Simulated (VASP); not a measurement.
# WSe2 in VASP: single point with PBE+D3(BJ)

Aim: the single point of WSe2 with PBE+D3(BJ).

All numbers are computed with VASP 6.6.1; they aren't measurements. Logs are shortened: lines on timing, memory, paths and dates and some standing lists are left out, and cuts for length are marked.

## (1) The cell of the first run

The cell holds a slab with vacuum, 3 atoms: a = 3.286 Å, b = 3.286 Å, c = 22.219 Å, α = 90.00°, β = 90.00°, γ = 120.00°.

## (2) Single point, PBE+D3(BJ)

File INCAR:

```
SYSTEM = WSe2
PREC     = Accurate       ! precision mode
ENCUT    = 400            ! plane-wave cutoff, eV
EDIFF    = 1E-6           ! SCF threshold, eV
ISMEAR   = 0              ! smearing method
SIGMA    = 0.05           ! smearing width, eV
LREAL    = .FALSE.        ! projectors in reciprocal space
LASPH    = .TRUE.         ! aspherical terms in the spheres
NELM     = 120            ! most SCF steps
ALGO     = Normal         ! electronic algorithm
ISIF     = 2              ! what is computed and relaxed
LWAVE    = .FALSE.        ! write WAVECAR
LCHARG   = .TRUE.         ! write CHGCAR
LDIPOL   = .TRUE.       
IDIPOL   = 3            
DIPOL    = 0.5 0.5 0.256
GGA      = PE             ! functional
IVDW     = 12             ! dispersion correction
LELF     = .TRUE.         ! ELF
LVHAR    = .TRUE.       
LVACPOTAV= .TRUE.       
NBANDS   = 20             ! bands
GGA_COMPAT= .FALSE.      
NELMDL   = -8
```

File KPOINTS:

```
Automatic mesh
0
G
  9 9 1
  0 0 0
```

File POSCAR:

```
WSe2
1.0
    3.2857534058      0.0000000000      0.0000000000
   -1.6428767029      2.8455459200      0.0000000000
    0.0000000000      0.0000000000     22.2187093184
W Se
1 2
Direct
    0.0000000000      0.0000000000      0.2558364025
    0.3333333333      0.6666666667      0.3316443459
    0.3333333333      0.6666666667      0.1800284590
```

Potentials or basis: VASP PAW PBE potentials, release 64 (W_sv, Se).

The run is started by

```bash
cat potpaw_PBE.64/W_sv/POTCAR potpaw_PBE.64/Se/POTCAR > POTCAR
mpirun -np 1 vasp_std > vasp.out
```

OUTCAR:

```text
SYSTEM = WSe2
   PREC = Accurate
   ENCUT = 400
   EDIFF = 1E-6
   ISMEAR = 0
   LREAL = .FALSE.
   LASPH = .TRUE.
   NELM = 120
   ISIF = 2
   GGA = PE
   IVDW = 12
   NELMDL = -8
 IVDW          = 12

 ion  position               nearest neighbor table
   1  0.000  0.000  0.256-   2 2.54   2 2.54   2 2.54   3 2.54   3 2.54   3 2.54
   2  0.333  0.667  0.332-   1 2.54   1 2.54   1 2.54
   3  0.333  0.667  0.180-   1 2.54   1 2.54   1 2.54

  LATTYP: Found a hexagonal cell.
 ALAT       =     3.2857534058
 C/A-ratio  =     6.7621353688

  Lattice vectors:

 A1 = (   3.2857534058,   0.0000000000,   0.0000000000)
 A2 = (  -1.6428767029,   2.8455459200,   0.0000000000)
 A3 = (   0.0000000000,   0.0000000000,  22.2187093184)

Analysis of symmetry for initial positions (statically):
=====================================================================
 Subroutine PRICEL returns:
 Original cell was already a primitive cell.

 Routine SETGRP: Setting up the symmetry group for a
 hexagonal supercell.

 Subroutine GETGRP returns: Found 12 space group operations
 (whereof  6 operations were pure point group operations)
 out of a pool of 24 trial point group operations.

The static configuration has the point symmetry C_3v.
 The point group associated with its full space group is D_3h.

Analysis of symmetry for dynamics (positions and initial velocities):
=====================================================================
 Subroutine PRICEL returns:
 Original cell was already a primitive cell.

 Routine SETGRP: Setting up the symmetry group for a
 hexagonal supercell.

 Subroutine GETGRP returns: Found 12 space group operations
 (whereof  6 operations were pure point group operations)
 out of a pool of 24 trial point group operations.

The dynamic configuration has the point symmetry C_3v.
 The point group associated with its full space group is D_3h.

 Subroutine INISYM returns: Found 12 space group operations
 (whereof  6 operations are pure point group operations),
 and found     1 'primitive' translations

----------------------------------------------------------------------------------------

                                     Primitive cell

  volume of cell :     207.7396

  direct lattice vectors                    reciprocal lattice vectors
     3.285753406  0.000000000  0.000000000     0.304344203  0.175713207  0.000000000
    -1.642876703  2.845545920  0.000000000     0.000000000  0.351426415  0.000000000
     0.000000000  0.000000000 22.218709318     0.000000000  0.000000000  0.045007115

  length of vectors
     3.285753406  3.285753406 22.218709318     0.351426415  0.351426415  0.045007115

  position of ions in fractional coordinates (direct lattice)
     0.000000000  0.000000000  0.255836403
     0.333333333  0.666666667  0.331644346
     0.333333333  0.666666667  0.180028459

  ion indices of the primitive-cell ions
   primitive index   ion index
                 1           1
                 2           2
                 3           3

----------------------------------------------------------------------------------------

 KPOINTS: Automatic mesh

Automatic generation of k-mesh.
 Grid dimensions read from file:
 generate k-points for:    9    9    1

 Generating k-lattice:

  Cartesian coordinates                     Fractional coordinates (reciprocal lattice)
     0.033816023  0.019523690  0.000000000     0.111111111  0.000000000  0.000000000
     0.000000000  0.039047379  0.000000000     0.000000000  0.111111111  0.000000000
     0.000000000  0.000000000  0.045007115     0.000000000  0.000000000  1.000000000

  Length of vectors
     0.039047379  0.039047379  0.045007115

  Shift w.r.t. Gamma in fractional coordinates (k-lattice)
     0.000000000  0.000000000  0.000000000

 Subroutine IBZKPT returns following result:
 ===========================================

 Found     12 irreducible k-points:

 Following reciprocal coordinates:
            Coordinates               Weight
  0.000000  0.000000  0.000000      1.000000
  0.111111  0.000000  0.000000      6.000000
  0.222222 -0.000000  0.000000      6.000000
  0.333333  0.000000  0.000000      6.000000
  0.444444 -0.000000  0.000000      6.000000
  0.111111  0.111111  0.000000      6.000000
  0.222222  0.111111  0.000000     12.000000
  0.333333  0.111111  0.000000     12.000000
  0.444444  0.111111  0.000000      6.000000
  0.222222  0.222222  0.000000      6.000000
  0.333333  0.222222  0.000000     12.000000
  0.333333  0.333333  0.000000      2.000000
   k-points           NKPTS =     12   k-points in BZ     NKDIM =     12   number of bands    NBANDS=     20
   number of dos      NEDOS =    301   number of ions     NIONS =      3
   total plane-waves  NPLWV =  86400
   dimension x,y,z NGX =    24 NGY =   24 NGZ =  150
   dimension x,y,z NGXF=    48 NGYF=   48 NGZF=  300
   ions per type =               1   2
   NGX,Y,Z   is equivalent  to a cutoff of  12.14, 12.14, 11.22 a.u.
   NGXF,Y,Z  is equivalent  to a cutoff of  24.29, 24.29, 22.45 a.u.
 SYSTEM =  WSe2
   PREC   = accura    normal or accurate (medium, high low for compatibility)
   ISTART =      0    job   : 0-new  1-cont  2-samecut
   ICHARG =      2    charge: 1-file 2-atom 10-const
   ISPIN  =      1    spin polarized calculation?
   LNONCOLLINEAR =      F non collinear calculations
   LSORBIT =      F    spin-orbit coupling
   LASPH  =      T    aspherical Exc in radial PAW
   ENCUT  =  400.0 eV  29.40 Ry    5.42 a.u.   5.36  5.36 36.23*2*pi/ulx,y,z
   NELM   =    120;   NELMIN=  2; NELMDL= -8     # of ELM steps
   EDIFF  = 0.1E-05   stopping-criterion for ELM
   LREAL  =      F    real-space projection
   EDIFFG = 0.1E-04   stopping-criterion for IOM
   NSW    =      0    number of steps for IOM
   IBRION =     -1    ionic relax: 0-MD 1-quasi-New 2-CG
   NFREE  =      0    steps in history (QN), initial steepest desc. (CG)
   ISIF   =      2    stress and relaxation
   ISYM   =      2    0-nonsym 1-usesym 2-fastsym
   POTIM  = 0.5000    time-step for ionic-motion
   TEBEG  =    0.0;   TEEND  =   0.0 temperature during run
   PSTRESS=    0.0 pullay stress
   NELECT =      26.0000    total number of electrons
   NUPDOWN=      -1.0000    fix difference up-down
   EMIN   =  10.00;   EMAX   =-10.00  energy-range for DOS
   EFERMI =   0.00;   METHOD = LEGACY
   ISMEAR =     0;   SIGMA  =   0.05  broadening in eV -4-tet -1-fermi 0-gaus
   EFERMI_NEDOS =   21; number of points for ismear=-14 and -15
   IALGO  =     38    algorithm
   IMIX   =      4    mixing-type and parameters
     AMIX     =   0.40;   BMIX     =  1.00
     AMIX_MAG =   1.60;   BMIX_MAG =  1.00
  volume/ion in A,a.u.               =      69.25       467.30
  Fermi-wavevector in a.u.,A,eV,Ry     =   0.818891  1.547480  9.123831  0.670583
  Thomas-Fermi vector in A             =   1.929599
   LORBIT       =      0    0 simple, 1 ext, 2 COOP (PROOUT), +10 PAW based schemes
   GGA     = PE    functional components
   LHFCALC =     F    Hartree Fock is set to
   AEXX    =    0.0000 exact exchange contribution
   IVDW    =    12    specifies the selected vdW correction
   LEPSILON=     F    determine dielectric tensor
   LRPA    =     F    only Hartree local field effects (RPA)
 non-spin polarized calculation
 Gauss-broadening in eV      SIGMA  =   0.05
  energy-cutoff  :      400.00
  volume of cell :      207.74
 maximum number of plane-waves:      3817
 NGX is ok and might be reduce to    24
   NGX = 11   NGY = 11   NGZ = 73

 dipolmoment           0.000000      0.000000      0.000004 electrons x Angstroem

 number of electron      25.9999996 magnetization

 dipolmoment           0.000000      0.000000     -0.000001 electrons x Angstroem

 Free energy of the ion-electron system (eV)
  ---------------------------------------------------
  ext. energy  EPLUGINS =         0.00000000
  ---------------------------------------------------
  free energy    TOTEN  =       -21.61089144 eV

  energy without entropy =      -21.61089144  energy(sigma->0) =      -21.61089144

 E-fermi :  -1.4514     XC(G=0):  -3.6515

 val. band max:       -1.8330449098   @ k =   0.3333   0.3333   0.0000
 cond. band min:      -0.1652772901   @ k =   0.3333   0.3333   0.0000
 fundamental gap:      1.6677676197
 Fermi energy:        -1.4514379893

 k-point     1 :       0.0000    0.0000    0.0000
  band No.  band energies     occupation
      1     -75.8734      2.00000
      2     -40.1174      2.00000
      3     -39.9841      2.00000
      4     -39.9841      2.00000
      5     -16.6426      2.00000
      6     -15.3990      2.00000
[... 12 lines left out ...]
     19       2.8704      0.00000
     20       3.2719      0.00000

 k-point     2 :       0.1111    0.0000    0.0000
  band No.  band energies     occupation
      1     -75.8721      2.00000
      2     -40.1122      2.00000
      3     -40.0118      2.00000
      4     -39.9906      2.00000
      5     -16.4572      2.00000
      6     -15.3044      2.00000
[... 12 lines left out ...]
     19       3.1167      0.00000
     20       3.6376      0.00000

 k-point     3 :       0.2222   -0.0000    0.0000
  band No.  band energies     occupation
      1     -75.8690      2.00000
      2     -40.0988      2.00000
      3     -40.0815      2.00000
      4     -40.0070      2.00000
      5     -15.9455      2.00000
      6     -15.0454      2.00000
[... 12 lines left out ...]
     19       3.7927      0.00000
     20       4.3256      0.00000

 k-point     4 :       0.3333    0.0000    0.0000
  band No.  band energies     occupation
      1     -75.8655      2.00000
      2     -40.1595      2.00000
      3     -40.0836      2.00000
      4     -40.0257      2.00000
      5     -15.2577      2.00000
      6     -14.7065      2.00000
[... 153 lines left out ...]
 k-point    11 :       0.3333    0.2222    0.0000
  band No.  band energies     occupation
      1     -75.8622      2.00000
      2     -40.1823      2.00000
      3     -40.0940      2.00000
      4     -40.0693      2.00000
      5     -14.4792      2.00000
      6     -14.3172      2.00000
[... 12 lines left out ...]
     19       5.5844      0.00000
     20       6.3489      0.00000

 k-point    12 :       0.3333    0.3333    0.0000
  band No.  band energies     occupation
      1     -75.8616      2.00000
      2     -40.1583      2.00000
      3     -40.1349      2.00000
      4     -40.0667      2.00000
      5     -14.3228      2.00000
      6     -14.2335      2.00000
[... 12 lines left out ...]
     19       4.6442      0.00000
     20       6.8062      0.00000

------------------------ aborting loop because EDIFF is reached ----------------------------------------

 vacuum level on the upper side and lower side of the slab       (xc-potential included)        -0.176        -0.176

 Edisp (eV)   -1.01245

 E8    (eV) :    -0.4806

  FORCE on cell =-STRESS in cart. coord.  units (eV):
  Direction    XX          YY          ZZ          XY          YZ          ZX
  --------------------------------------------------------------------------------------
  -------------------------------------------------------------------------------------
  Total       0.08485     0.08485     0.14486     0.00000     0.00000     0.00000
  in kB       0.65438     0.65438     1.11726     0.00000     0.00000     0.00000
  external pressure =        0.81 kB  Pullay stress =        0.00 kB

 VOLUME and BASIS-vectors are now :
 -----------------------------------------------------------------------------
  energy-cutoff  :      400.00
  volume of cell :      207.74
      direct lattice vectors                 reciprocal lattice vectors
     3.285753406  0.000000000  0.000000000     0.304344203  0.175713207  0.000000000
    -1.642876703  2.845545920  0.000000000     0.000000000  0.351426415  0.000000000
     0.000000000  0.000000000 22.218709318     0.000000000  0.000000000  0.045007115

 POSITION                                       TOTAL-FORCE (eV/Angst)
 -----------------------------------------------------------------------------------
      0.00000      0.00000      5.68435        -0.000000      0.000000     -0.000000
     -0.00000      1.89703      7.36871         0.000000      0.000000      0.052137
     -0.00000      1.89703      4.00000        -0.000000     -0.000000     -0.052137
 -----------------------------------------------------------------------------------
    total drift:                                0.000000     -0.000000     -0.000064

  FREE ENERGIE OF THE ION-ELECTRON SYSTEM (eV)
  ---------------------------------------------------
  free  energy   TOTEN  =       -22.6233414440 eV

  energy  without entropy=      -22.6233414440  energy(sigma->0) =      -22.62334144

 vacuum level on the upper side and lower side of the slab         3.228         3.228
```

Run time: 2 min. Hardware: 1 thread of Intel Xeon 8259CL, shared host; peak memory 0.29 GiB.

Results:

* Free energy: -22.6233 eV
* Largest force: 0.052 eV/Å
* Band gap on the k mesh: 1.67 eV, direct
* Dispersion energy per atom: -0.337 eV
* Ionisation potential of the upper face: 5.06 eV

Forces on the atoms (eV/Å):
```
W    0.000  0.000  0.000
Se   0.000  0.000  0.052
Se   0.000  0.000 -0.052
```

Caveat: spin-orbit coupling is left out, which moves the levels of the heavy elements.
